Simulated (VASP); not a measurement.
## ZrS2: G0W0 quasiparticle levels with r2SCAN

The system is ZrS2.

```
Zr S
1.0
     3.67436    0.00000    0.00000
    -1.83718    3.18209    0.00000
     0.00000    0.00000    5.85714
Zr S
1 2
Direct
  0.00000 0.00000 0.00000
  0.66667 0.33333 0.75376
  0.33333 0.66667 0.24624
```

```yaml
Program: VASP 6.6.1
Task: G0W0 quasiparticle levels
Functional: r2SCAN
Potentials_or_basis: VASP PAW PBE potentials, release 64 (Zr_sv_GW, S_GW)
Cutoff: 500 eV
k_mesh: 6 × 6 × 2
Occupations: gaussian, width 0.01 eV
Spin: no spin polarisation
Dipole_correction: no
GW_scheme: G0W0
GW_iterations: 1
Cutoff_of_the_response_function: 140
Frequency_points: 96
Empty_bands: 257
Further_INCAR_settings: ALGO = EVGW0; EDIFF = 1e-08; NBANDS = 269
```

* Quasiparticle gap: 1.91 eV
* Least direct quasiparticle gap: 2.61 eV
* Band gap of the starting levels on the mesh: 1.19 eV
* Least direct gap of the starting levels on the mesh: 1.81 eV

Run time: 67 min on 1 thread of Intel Xeon 8259CL, with other jobs on the host, peak memory 1.3 GiB.

Caveat: the k points lie up to 0.54 Å⁻¹ apart; bands, screening cutoff and mesh are small and nothing is extrapolated, so the quasiparticle values aren't converged.
